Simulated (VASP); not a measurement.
# WC (Fm-3m) in VASP: further runs

Runs on WC. Level: PBE. Tasks: single point.

All numbers are computed with VASP 6.6.1; they aren't measurements. Logs are shortened: lines on timing, memory, paths and dates and some standing lists are left out, and cuts for length are marked.

**1. The cell of the first run**

It takes space group Fm-3m (No. 225, cubic). The conventional cell has a = 4.380 Å, b = 4.380 Å, c = 4.380 Å, α = 90.00°, β = 90.00°, γ = 90.00°. Within 2.9 Å of W (site symmetry m-3m) lie 6 C at 2.19 Å. C (site symmetry m-3m) has 6 W at 2.19 Å within 2.9 Å.

The cell was generated, and may not be a known phase.

**2. Single point, PBE**

Input file INCAR:

```
ALGO = Normal ; EDIFF = 1E-6
ENCUT = 600 ; GGA = PE
GGA_COMPAT = F ; ISIF = 2
ISMEAR = 0 ; LASPH = T
LCHARG = T ; LELF = T
LREAL = F ; LVHAR = T
LWAVE = F ; NBANDS = 16
NELM = 120 ; PREC = Accurate
SIGMA = 0.2
```

Input file KPOINTS:

```
k-points
0
Gamma
  7 7 7
```

Input file POSCAR:

```
WC
1.0
    0.0000000000      2.1901370015      2.1901370015
    2.1901370015      0.0000000000      2.1901370015
    2.1901370015      2.1901370015      0.0000000000
W C
1 1
Direct
    0.0000000000      0.0000000000      0.0000000000
    0.5000000000      0.5000000000      0.5000000000
```

Potentials or basis: VASP PAW PBE potentials, release 64 (W_sv, C).

Run with:

```sh
cat potpaw_PBE.64/W_sv/POTCAR potpaw_PBE.64/C/POTCAR > POTCAR
mpirun -np 1 vasp_std > vasp.out
```

OUTCAR:

```text
EDIFF = 1E-6
   ENCUT = 600
   GGA = PE
   ISIF = 2
   ISMEAR = 0
   LASPH = T
   LREAL = F
   NELM = 120
   PREC = Accurate

 ion  position               nearest neighbor table
   1  0.000  0.000  0.000-   2 2.19   2 2.19   2 2.19   2 2.19   2 2.19   2 2.19
   2  0.500  0.500  0.500-   1 2.19   1 2.19   1 2.19   1 2.19   1 2.19   1 2.19

  LATTYP: Found a face centered cubic cell.
 ALAT       =     4.3802740030

  Lattice vectors:

 A1 = (   0.0000000000,   2.1901370015,   2.1901370015)
 A2 = (   2.1901370015,   0.0000000000,   2.1901370015)
 A3 = (   2.1901370015,   2.1901370015,   0.0000000000)

Analysis of symmetry for initial positions (statically):
=====================================================================
 Subroutine PRICEL returns:
 Original cell was already a primitive cell.

 Routine SETGRP: Setting up the symmetry group for a
 face centered cubic supercell.

 Subroutine GETGRP returns: Found 48 space group operations
 (whereof 48 operations were pure point group operations)
 out of a pool of 48 trial point group operations.

The static configuration has the point symmetry O_h .

Analysis of symmetry for dynamics (positions and initial velocities):
=====================================================================
 Subroutine PRICEL returns:
 Original cell was already a primitive cell.

 Routine SETGRP: Setting up the symmetry group for a
 face centered cubic supercell.

 Subroutine GETGRP returns: Found 48 space group operations
 (whereof 48 operations were pure point group operations)
 out of a pool of 48 trial point group operations.

The dynamic configuration has the point symmetry O_h .

 Subroutine INISYM returns: Found 48 space group operations
 (whereof 48 operations are pure point group operations),
 and found     1 'primitive' translations

----------------------------------------------------------------------------------------

                                     Primitive cell

  volume of cell :      21.0109

  direct lattice vectors                    reciprocal lattice vectors
     0.000000000  2.190137002  2.190137002    -0.228296221  0.228296221  0.228296221
     2.190137002  0.000000000  2.190137002     0.228296221 -0.228296221  0.228296221
     2.190137002  2.190137002  0.000000000     0.228296221  0.228296221 -0.228296221

  length of vectors
     3.097321451  3.097321451  3.097321451     0.395420653  0.395420653  0.395420653

  position of ions in fractional coordinates (direct lattice)
     0.000000000  0.000000000  0.000000000
     0.500000000  0.500000000  0.500000000

  ion indices of the primitive-cell ions
   primitive index   ion index
                 1           1
                 2           2

----------------------------------------------------------------------------------------

 KPOINTS: k-points

Automatic generation of k-mesh.
 Grid dimensions read from file:
 generate k-points for:    7    7    7

 Generating k-lattice:

  Cartesian coordinates                     Fractional coordinates (reciprocal lattice)
    -0.032613746  0.032613746  0.032613746     0.142857143  0.000000000  0.000000000
     0.032613746 -0.032613746  0.032613746     0.000000000  0.142857143  0.000000000
     0.032613746  0.032613746 -0.032613746     0.000000000  0.000000000  0.142857143

  Length of vectors
     0.056488665  0.056488665  0.056488665

  Shift w.r.t. Gamma in fractional coordinates (k-lattice)
     0.000000000  0.000000000  0.000000000

 Subroutine IBZKPT returns following result:
 ===========================================

 Found     20 irreducible k-points:

 Following reciprocal coordinates:
            Coordinates               Weight
  0.000000  0.000000  0.000000      1.000000
  0.142857  0.000000  0.000000      8.000000
  0.285714  0.000000  0.000000      8.000000
  0.428571  0.000000  0.000000      8.000000
  0.142857  0.142857  0.000000      6.000000
  0.285714  0.142857  0.000000     24.000000
[... 12 lines left out ...]
 -0.428571  0.428571  0.142857     24.000000
 -0.285714  0.428571  0.142857     24.000000
   k-points           NKPTS =     20   k-points in BZ     NKDIM =     20   number of bands    NBANDS=     16
   number of dos      NEDOS =    301   number of ions     NIONS =      2
   total plane-waves  NPLWV =  21952
   dimension x,y,z NGX =    28 NGY =   28 NGZ =   28
   dimension x,y,z NGXF=    56 NGYF=   56 NGZF=   56
   ions per type =               1   1
   NGX,Y,Z   is equivalent  to a cutoff of  15.03, 15.03, 15.03 a.u.
   NGXF,Y,Z  is equivalent  to a cutoff of  30.06, 30.06, 30.06 a.u.
 SYSTEM =  unknown system
   PREC   = accura    normal or accurate (medium, high low for compatibility)
   ISTART =      0    job   : 0-new  1-cont  2-samecut
   ICHARG =      2    charge: 1-file 2-atom 10-const
   ISPIN  =      1    spin polarized calculation?
   LNONCOLLINEAR =      F non collinear calculations
   LSORBIT =      F    spin-orbit coupling
   LASPH  =      T    aspherical Exc in radial PAW
   ENCUT  =  600.0 eV  44.10 Ry    6.64 a.u.   6.19  6.19  6.19*2*pi/ulx,y,z
   NELM   =    120;   NELMIN=  2; NELMDL= -5     # of ELM steps
   EDIFF  = 0.1E-05   stopping-criterion for ELM
   LREAL  =      F    real-space projection
   EDIFFG = 0.1E-04   stopping-criterion for IOM
   NSW    =      0    number of steps for IOM
   IBRION =     -1    ionic relax: 0-MD 1-quasi-New 2-CG
   NFREE  =      0    steps in history (QN), initial steepest desc. (CG)
   ISIF   =      2    stress and relaxation
   ISYM   =      2    0-nonsym 1-usesym 2-fastsym
   POTIM  = 0.5000    time-step for ionic-motion
   TEBEG  =    0.0;   TEEND  =   0.0 temperature during run
   PSTRESS=    0.0 pullay stress
   NELECT =      18.0000    total number of electrons
   NUPDOWN=      -1.0000    fix difference up-down
   EMIN   =  10.00;   EMAX   =-10.00  energy-range for DOS
   EFERMI =   0.00;   METHOD = LEGACY
   ISMEAR =     0;   SIGMA  =   0.20  broadening in eV -4-tet -1-fermi 0-gaus
   EFERMI_NEDOS =   21; number of points for ismear=-14 and -15
   IALGO  =     38    algorithm
   IMIX   =      4    mixing-type and parameters
     AMIX     =   0.40;   BMIX     =  1.00
     AMIX_MAG =   1.60;   BMIX_MAG =  1.00
  volume/ion in A,a.u.               =      10.51        70.89
  Fermi-wavevector in a.u.,A,eV,Ry     =   1.554835  2.938213 32.892258  2.417513
  Thomas-Fermi vector in A             =   2.658864
   LORBIT       =      0    0 simple, 1 ext, 2 COOP (PROOUT), +10 PAW based schemes
   GGA     = PE    functional components
   LHFCALC =     F    Hartree Fock is set to
   AEXX    =    0.0000 exact exchange contribution
   IVDW    =     0    specifies the selected vdW correction
   LEPSILON=     F    determine dielectric tensor
   LRPA    =     F    only Hartree local field effects (RPA)
 non-spin polarized calculation
 Gauss-broadening in eV      SIGMA  =   0.20
  energy-cutoff  :      600.00
  volume of cell :       21.01
 maximum number of plane-waves:       725
 NGX is ok and might be reduce to    28
   NGX = 13   NGY = 13   NGZ = 13

 number of electron      18.0000002 magnetization

 Free energy of the ion-electron system (eV)
  ---------------------------------------------------
  ext. energy  EPLUGINS =         0.00000000
  ---------------------------------------------------
  free energy    TOTEN  =       -21.58749808 eV

  energy without entropy =      -21.57069110  energy(sigma->0) =      -21.57909459

 E-fermi :  12.2584     XC(G=0): -13.7358

 val. band max:       12.1400334891   @ k =  -0.1429   0.1429   0.0000
 cond. band min:      12.3743911658   @ k =   0.2857   0.1429   0.0000
 fundamental gap:      0.2343576767
 Fermi energy:        12.2584075237

 k-point     1 :       0.0000    0.0000    0.0000
  band No.  band energies     occupation
      1     -62.9995      2.00000
      2     -26.9906      2.00000
      3     -26.9906      2.00000
      4     -26.9906      2.00000
      5      -3.3792      2.00000
      6       9.6923      2.00000
[... 8 lines left out ...]
     15      22.1366      0.00000
     16      35.6948      0.00000

 k-point     2 :       0.1429    0.0000    0.0000
  band No.  band energies     occupation
      1     -62.9924      2.00000
      2     -27.1063      2.00000
      3     -27.0031      2.00000
      4     -27.0031      2.00000
      5      -2.8167      2.00000
      6       8.0961      2.00000
[... 8 lines left out ...]
     15      23.3729      0.00000
     16      31.6873      0.00000

 k-point     3 :       0.2857    0.0000    0.0000
  band No.  band energies     occupation
      1     -62.9766      2.00000
      2     -27.3586      2.00000
      3     -27.0309      2.00000
      4     -27.0309      2.00000
      5      -1.3205      2.00000
      6       5.6041      2.00000
[... 8 lines left out ...]
     15      24.9138      0.00000
     16      28.4168      0.00000

 k-point     4 :       0.4286    0.0000    0.0000
  band No.  band energies     occupation
      1     -62.9640      2.00000
      2     -27.5538      2.00000
      3     -27.0531      2.00000
      4     -27.0531      2.00000
      5       0.6158      2.00000
      6       3.2922      2.00000
[... 8 lines left out ...]
     15      24.8822      0.00000
     16      24.8822      0.00000
[... 248 lines left out ...]
 k-point    18 :      -0.4286    0.2857    0.1429
  band No.  band energies     occupation
      1     -62.9558      2.00000
      2     -27.4619      2.00000
      3     -27.2386      2.00000
      4     -27.1162      2.00000
      5       0.1185      2.00000
      6       4.3409      2.00000
[... 8 lines left out ...]
     15      24.2864      0.00000
     16      25.5162      0.00000

 k-point    19 :      -0.4286    0.4286    0.1429
  band No.  band energies     occupation
      1     -62.9516      2.00000
      2     -27.4564      2.00000
      3     -27.2512      2.00000
      4     -27.1857      2.00000
      5      -0.5883      2.00000
      6       5.9808      2.00000
[... 8 lines left out ...]
     15      24.1691      0.00000
     16      26.9488      0.00000

 k-point    20 :      -0.2857    0.4286    0.1429
  band No.  band energies     occupation
      1     -62.9505      2.00000
      2     -27.3853      2.00000
      3     -27.3568      2.00000
      4     -27.1738      2.00000
      5      -0.1811      2.00000
      6       5.4374      2.00000
[... 8 lines left out ...]
     15      24.6099      0.00000
     16      25.1447      0.00000

------------------------ aborting loop because EDIFF is reached ----------------------------------------

  FORCE on cell =-STRESS in cart. coord.  units (eV):
  Direction    XX          YY          ZZ          XY          YZ          ZX
  --------------------------------------------------------------------------------------
  -------------------------------------------------------------------------------------
  Total        0.0791750      0.0791750      0.0791750      0.0000000      0.0000000     -0.0000000
  in kB        6.0374659      6.0374659      6.0374659      0.0000000      0.0000000     -0.0000000
  external PRESSURE =       6.0374659 kB  Pullay stress =       0.0000000 kB

 VOLUME and BASIS-vectors are now :
 -----------------------------------------------------------------------------
  energy-cutoff  :      600.00
  volume of cell :       21.01
      direct lattice vectors                 reciprocal lattice vectors
     0.000000000  2.190137002  2.190137002    -0.228296221  0.228296221  0.228296221
     2.190137002  0.000000000  2.190137002     0.228296221 -0.228296221  0.228296221
     2.190137002  2.190137002  0.000000000     0.228296221  0.228296221 -0.228296221

 POSITION                                       TOTAL-FORCE (eV/Angst)
 -----------------------------------------------------------------------------------
      0.00000      0.00000      0.00000        -0.000000      0.000000      0.000000
      2.19014      2.19014      2.19014         0.000000     -0.000000     -0.000000
 -----------------------------------------------------------------------------------
    total drift:                               -0.000000      0.000000      0.000000

  FREE ENERGIE OF THE ION-ELECTRON SYSTEM (eV)
  ---------------------------------------------------
  free  energy   TOTEN  =       -21.5874980771 eV

  energy  without entropy=      -21.5706911018  energy(sigma->0) =      -21.57909459
```

Wall time 7.9 s (1 thread of Intel Xeon Platinum 8488C (Sapphire Rapids), shared host); peak memory 0.15 GiB.

Results:

```yaml
Free_energy: -21.5875 eV
Pressure: 0.6 GPa
Band_gap_on_the_k_mesh: zero (bands 9 and 10 overlap by 2.76 eV)
```

Levels at points of the mesh, in eV from the Fermi level:
```tsv
k point	band 6	band 7	band 8	band 9	band 10	band 11	band 12	band 13
(0.00, 0.00, 0.00)	-2.57	-2.57	-2.57	-0.87	-0.87	-0.87	-0.77	-0.77
```

Caveat: spin-orbit coupling is left out, which moves the levels of the heavy elements.

**3. Single point, PBE**

Input file INCAR:

```
PREC = Accurate ; ENCUT = 600
EDIFF = 1E-6 ; ISMEAR = 0
SIGMA = 0.2 ; LREAL = False
LASPH = True ; NELM = 120
ALGO = Normal ; ISIF = 2
LWAVE = False ; LCHARG = True
GGA = PE ; LELF = True
LVHAR = True ; NBANDS = 16
GGA_COMPAT = False
```

Input file KPOINTS:

```
regular mesh
0
Gamma
  7 7 7
```

Input file POSCAR:

```
WC
1.0
    0.0000000000      2.1899229453      2.1899229453
    2.1899229453      0.0000000000      2.1899229453
    2.1899229453      2.1899229453      0.0000000000
W C
1 1
Direct
    0.5000000000      0.5000000000      0.5000000000
    0.0000000000      0.0000000000      0.0000000000
```

Potentials or basis: VASP PAW PBE potentials, release 64 (W_sv, C).

Run with:

```sh
cat potpaw_PBE.64/W_sv/POTCAR potpaw_PBE.64/C/POTCAR > POTCAR
mpirun -np 1 vasp_std > vasp.out
```

OUTCAR:

```text
PREC = Accurate
   ENCUT = 600
   EDIFF = 1E-6
   ISMEAR = 0
   LREAL = False
   LASPH = True
   NELM = 120
   ISIF = 2
   GGA = PE

 ion  position               nearest neighbor table
   1  0.500  0.500  0.500-   2 2.19   2 2.19   2 2.19   2 2.19   2 2.19   2 2.19
   2  0.000  0.000  0.000-   1 2.19   1 2.19   1 2.19   1 2.19   1 2.19   1 2.19

  LATTYP: Found a face centered cubic cell.
 ALAT       =     4.3798458906

  Lattice vectors:

 A1 = (   0.0000000000,   2.1899229453,   2.1899229453)
 A2 = (   2.1899229453,   0.0000000000,   2.1899229453)
 A3 = (   2.1899229453,   2.1899229453,   0.0000000000)

Analysis of symmetry for initial positions (statically):
=====================================================================
 Subroutine PRICEL returns:
 Original cell was already a primitive cell.

 Routine SETGRP: Setting up the symmetry group for a
 face centered cubic supercell.

 Subroutine GETGRP returns: Found 48 space group operations
 (whereof 48 operations were pure point group operations)
 out of a pool of 48 trial point group operations.

The static configuration has the point symmetry O_h .

Analysis of symmetry for dynamics (positions and initial velocities):
[... 154 lines left out ...]

 E-fermi :  12.2629     XC(G=0): -13.7374

 val. band max:       12.1445105750   @ k =  -0.1429   0.1429   0.0000
 cond. band min:      12.3789764657   @ k =   0.2857   0.1429   0.0000
 fundamental gap:      0.2344658907
 Fermi energy:        12.2628789485

 k-point     1 :       0.0000    0.0000    0.0000
  band No.  band energies     occupation
      1     -62.9948      2.00000
      2     -26.9859      2.00000
      3     -26.9859      2.00000
      4     -26.9859      2.00000
      5      -3.3773      2.00000
      6       9.6958      2.00000
[... 357 lines left out ...]
      3     -27.3525      2.00000
      4     -27.1692      2.00000
      5      -0.1785      2.00000
      6       5.4400      2.00000
[... 8 lines left out ...]
     15      24.6168      0.00000
     16      25.1523      0.00000

------------------------ aborting loop because EDIFF is reached ----------------------------------------

  FORCE on cell =-STRESS in cart. coord.  units (eV):
  Direction    XX          YY          ZZ          XY          YZ          ZX
  --------------------------------------------------------------------------------------
  -------------------------------------------------------------------------------------
  Total        0.0926980      0.0926980      0.0926980      0.0000000      0.0000000      0.0000000
  in kB        7.0707365      7.0707365      7.0707365      0.0000000      0.0000000      0.0000000
  external PRESSURE =       7.0707365 kB  Pullay stress =       0.0000000 kB

 VOLUME and BASIS-vectors are now :
 -----------------------------------------------------------------------------
  energy-cutoff  :      600.00
  volume of cell :       21.00
      direct lattice vectors                 reciprocal lattice vectors
     0.000000000  2.189922945  2.189922945    -0.228318536  0.228318536  0.228318536
     2.189922945  0.000000000  2.189922945     0.228318536 -0.228318536  0.228318536
     2.189922945  2.189922945  0.000000000     0.228318536  0.228318536 -0.228318536

 POSITION                                       TOTAL-FORCE (eV/Angst)
 -----------------------------------------------------------------------------------
      2.18992      2.18992      2.18992         0.000000     -0.000000      0.000000
      0.00000      0.00000      0.00000        -0.000000      0.000000     -0.000000
 -----------------------------------------------------------------------------------
    total drift:                                0.000000      0.000000      0.000000

  FREE ENERGIE OF THE ION-ELECTRON SYSTEM (eV)
  ---------------------------------------------------
  free  energy   TOTEN  =       -21.5874730935 eV

  energy  without entropy=      -21.5706803056  energy(sigma->0) =      -21.57907670
```

OSZICAR:

```text
N       E                     dE             d eps       ncg     rms          rms(c)
DAV:   1     0.140403849439E+03    0.14040E+03   -0.11848E+04   640   0.141E+03
DAV:   2    -0.211938051732E+02   -0.16160E+03   -0.15560E+03   776   0.378E+02
DAV:   3    -0.250570798503E+02   -0.38633E+01   -0.38507E+01   704   0.549E+01
DAV:   4    -0.250796813981E+02   -0.22602E-01   -0.22601E-01   848   0.470E+00
DAV:   5    -0.250798756944E+02   -0.19430E-03   -0.19430E-03   688   0.405E-01    0.309E+01
DAV:   6    -0.216913378981E+02    0.33885E+01   -0.87828E+00   800   0.278E+01    0.773E+00
DAV:   7    -0.216166149082E+02    0.74723E-01   -0.49922E-01   648   0.555E+00    0.633E+00
DAV:   8    -0.215905624534E+02    0.26052E-01   -0.84605E-02   696   0.238E+00    0.164E+00
DAV:   9    -0.215875451834E+02    0.30173E-02   -0.51144E-03   688   0.553E-01    0.127E-01
DAV:  10    -0.215874752823E+02    0.69901E-04   -0.47657E-04   792   0.216E-01    0.911E-02
DAV:  11    -0.215874749995E+02    0.28276E-06   -0.30414E-05   720   0.523E-02    0.289E-02
DAV:  12    -0.215874730043E+02    0.19952E-05   -0.50353E-06   712   0.240E-02    0.178E-03
DAV:  13    -0.215874730935E+02   -0.89154E-07   -0.11652E-07   384   0.315E-03
   1 F= -.21587473E+02 E0= -.21579077E+02  d E =-.167928E-01
```

Wall time 7.9 s (1 thread of Intel Xeon Platinum 8488C (Sapphire Rapids), shared host); peak memory 0.16 GiB.

What came out:

- Free energy: -21.5875 eV
- Pressure: 0.7 GPa
- Band gap on the k mesh: zero (bands 9 and 10 overlap by 2.76 eV)

Caveat: spin-orbit coupling is left out, which moves the levels of the heavy elements.

The gap in the log of VASP goes by the Fermi energy; the results here count the filled bands.